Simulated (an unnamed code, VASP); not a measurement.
**One calculation of GaN, two programs**

```xyz
2
Lattice="0.1268 2.2535 2.2535 2.2535 0.1268 2.2535 2.3803 2.3803 0.0000" Properties=species:S:1:pos:R:3 pbc="T T T"
Ga    0.0000    0.0000    0.0000
N     3.5704    3.5704    3.3803
```

Change from the starting cell: strain +0.1125 x Voigt [0, 0, 0, 0, 0, 1], atoms carried along.

Alike in both runs: task single point; functional PBEsol; k mesh 10 × 10 × 10; occupations gaussian, width 0.05 eV; no spin polarisation.

|  | VASP | unnamed code |
| --- | --- | --- |
| version | VASP 6.6.1 | unnamed code |
| potentials or method | VASP PAW PBE potentials, release 64 (Ga_d, N), cutoff 520 eV | scalar-relativistic, plane waves, PAW |
| valence electrons in the cell | 18 | 18 |

|  | VASP | unnamed code | unnamed code less VASP |
| --- | --- | --- | --- |
| gap on the k mesh at the Fermi level (eV) | 1.22 | 1.21 | -0.013 |
| least direct gap on the mesh (eV) | 1.22 | 1.21 | -0.013 |
| pressure (GPa) | 1.9 | 2.1 | +0.22 |
| traceless stress, the component that is largest in VASP (GPa) | -21.52 | -21.55 | -0.029 |
| rms of the force components (eV/Å) | 0.539 | 0.554 | +0.0146 |

VASP's potentials were made for PBE, not for PBEsol. Atom by atom the forces differ by 0.015 eV/Å (rms over components). With one functional, cell and mesh, what is left measures potentials, basis and numerics.
